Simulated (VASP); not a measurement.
Set up this calculation in VASP 6.6.1, as the native input.

```
Task                   : single point
Functional             : PBE
Potentials or basis    : VASP PAW PBE potentials, release 64 (Bi_d, F, I, O)
Cutoff                 : 600 eV
k mesh                 : 5 × 5 × 2
Occupations            : methfessel-paxton, width 0.1259 eV
Spin                   : no spin polarisation
Dipole correction      : no
Further INCAR settings : ALGO = Normal; EDIFF = 1e-06; NBANDS = 44
```

The structure of Bi2IO4F lies in POSCAR:

```
Bi2IO4F
1.0
    3.7153250000      0.0000000000      0.0000000000
    0.0000000000      3.7153250000      0.0000000000
    0.0000000000      0.0000000000      9.1050590000
Bi F I O
2 1 1 4
Direct
    0.5000000000      0.5000000000      0.7414000000
    0.5000000000      0.5000000000      0.2586000000
    0.0000000000      0.0000000000      0.0000000000
    0.0000000000      0.0000000000      0.5000000000
    0.5000000000      0.0000000000      0.8580000000
    0.0000000000      0.5000000000      0.8580000000
    0.5000000000      0.0000000000      0.1420000000
    0.0000000000      0.5000000000      0.1420000000
```

The input as run:

INCAR

```
PREC = Accurate
ENCUT = 600
EDIFF = 1E-6
ISMEAR = 1
SIGMA = 0.1259
LREAL = False
LASPH = True
NELM = 120
ALGO = Normal
ISIF = 2
LWAVE = False
LCHARG = False
GGA = PE
NBANDS = 44
GGA_COMPAT = False
```

KPOINTS

```
regular mesh
0
Gamma
  5 5 2
```

Potentials or basis: VASP PAW PBE potentials, release 64 (Bi_d, F, I, O).

Launch:

```bash
$ cat potpaw_PBE.64/Bi_d/POTCAR potpaw_PBE.64/F/POTCAR potpaw_PBE.64/I/POTCAR potpaw_PBE.64/O/POTCAR > POTCAR
$ mpirun -np 1 vasp_std > vasp.out
```

Results of the run:

The pressure is 14.1 GPa, the largest force is 0.146 eV/Å and the band gap on the k mesh is zero (bands 34 and 35 overlap by 0.12 eV).

Caveat: the stress differs along the axes, from 11 to 16 GPa; spin-orbit coupling is left out, which moves the levels of the heavy elements.

It took 2.7 min on 1 thread of Intel Xeon 8481C, on a shared host, peak memory 0.3 GiB.
